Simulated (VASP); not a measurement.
A run of VASP 6.6.1 is set up as follows.

File INCAR:

```
SYSTEM = BeSn2S3
PREC = Accurate
ENCUT = 600
EDIFF = 1E-6
ISMEAR = 0
SIGMA = 0.15
LREAL = .False.
LASPH = .True.
NELM = 120
ALGO = Normal
ISIF = 2
LWAVE = .False.
LCHARG = .False.
GGA = PE
NBANDS = 33
GGA_COMPAT = .False.
```

KPOINTS

```
Automatic mesh
0
Gamma
  2 2 3
  0 0 0
```

The input POSCAR:

```
BeSn2S3
1.0
    8.4562281370      0.0000000039      0.0000000000
   -4.2281140719      7.3233083848      0.0000000000
    0.0000000000      0.0000000000      4.6750596747
Be Sn S
1 2 3
Direct
    0.0000000000      0.0000000000      0.5000000000
    0.3333333333      0.6666666667      0.0000000000
    0.6666666667      0.3333333333      0.0000000000
    0.5000000000      0.0000000000      0.0000000000
    0.0000000000      0.5000000000      0.0000000000
    0.5000000000      0.5000000000      0.0000000000
```

Potentials or basis: VASP PAW PBE potentials, release 64 (Be, Sn_d, S).

The run is started by

```sh
$ cat potpaw_PBE.64/Be/POTCAR potpaw_PBE.64/Sn_d/POTCAR potpaw_PBE.64/S/POTCAR > POTCAR
$ mpirun -np 1 vasp_std > vasp.out
```

Problem. What does it give for the pressure?

Solution. 0.2 GPa.

Problem. Predict the band gap on the k mesh.

Solution. 0.24 eV (least direct gap 0.26 eV).

Stress tensor (GPa, compression positive):
```
0.26 0.00 0.00
0.00 0.26 0.00
0.00 0.00 0.10
```

Caveat: the k points lie up to 0.45 Å⁻¹ apart; semilocal functionals underestimate gaps, and a narrow one can read as zero; spin-orbit coupling is left out, which moves the levels of the heavy elements. A k mesh can miss the band edges.

Run time: the PBE single point behind this (6 atoms in its input) needed 59 s of wall time on one MPI rank of Intel Xeon 8481C. The host was shared with other jobs, which can slow a run.
